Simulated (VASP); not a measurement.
Input of a VASP 6.6.1 run:

File INCAR:

```
SYSTEM = ZrS4
PREC = Accurate
ENCUT = 500
EDIFF = 1E-7
ISMEAR = 0
SIGMA = 0.1
LREAL = .False.
LASPH = .True.
NELM = 120
ALGO = Normal
ISIF = 3
LWAVE = .False.
LCHARG = .False.
GGA = PS
IBRION = 2
NSW = 45
EDIFFG = -0.04
ISYM = 0
GGA_COMPAT = .False.
NELMIN = 4
```

File KPOINTS:

```
regular mesh
0
Gamma
  3 3 2
  0 0 0
```

File POSCAR:

```
ZrS4
1.0
    5.1609815192      3.5726625759      0.2974698893
    5.2408317037     -3.6835871979     -0.2240289741
    1.1286493425     -0.6655971019     -9.3653097279
Zr S
3 12
Direct
    0.5164085712      0.7622696669      0.3638051746
    0.0070370353      0.2460325988      0.3612317286
    0.5691487498      0.1460741188      0.6106138256
    0.6842438890      0.1688881769      0.8677212151
    0.4108685214      0.5018149118      0.8154019109
    0.1534559928      0.9568122151      0.1912399226
    0.6331909506      0.4544504170      0.1956715748
    0.2858177781      0.9567662078      0.5551286517
    0.7737271189      0.4370925136      0.5545767732
    0.8082862947      0.9396388080      0.4462386368
    0.2651831578      0.4862951286      0.4576013129
    0.3550937897      0.1540237095      0.1939785455
    0.8488127827      0.6380639337      0.1924299052
    0.5341180272      0.9402062115      0.8568248052
    0.1794733110      0.4666576796      0.6835068767
```

Potentials or basis: VASP PAW PBE potentials, release 64 (Zr_sv, S).

The run is started by

```bash
$ cat potpaw_PBE.64/Zr_sv/POTCAR potpaw_PBE.64/S/POTCAR > POTCAR
$ mpirun -np 1 vasp_std > vasp.out
```

Problem. Estimate the relaxed volume.

Solution. 23.51 Å³/atom.

Problem. What does it give for the space group after relaxing (to 0.1 Å)?

Solution. P1 (No. 1).

Problem. Estimate the relaxed cell.

Solution. a = 6.290 Å, b = 6.409 Å, c = 9.467 Å, α = 80.09°, β = 89.35°, γ = 69.95°.

The path:
```
step  energy change (eV)  largest force (eV/Å)  pressure (GPa)  volume (Å³)
   1              0.0000                0.1608           -0.03       351.92
   2             -0.0014                0.1526            0.24       351.73
   3             -0.0023                0.0683            0.13       351.80
   4             -0.0036                0.0333           -0.06       352.66
```

Caveat: the cell differs from its parent crystal (atoms taken out); the PAW data sets were made with another functional, which shifts forces and pressure a little.

The PBEsol cell relaxation behind this (15 atoms in its input) took 9 min on one MPI rank of Intel Xeon 6975P-C (Granite Rapids). The host was shared with other jobs.
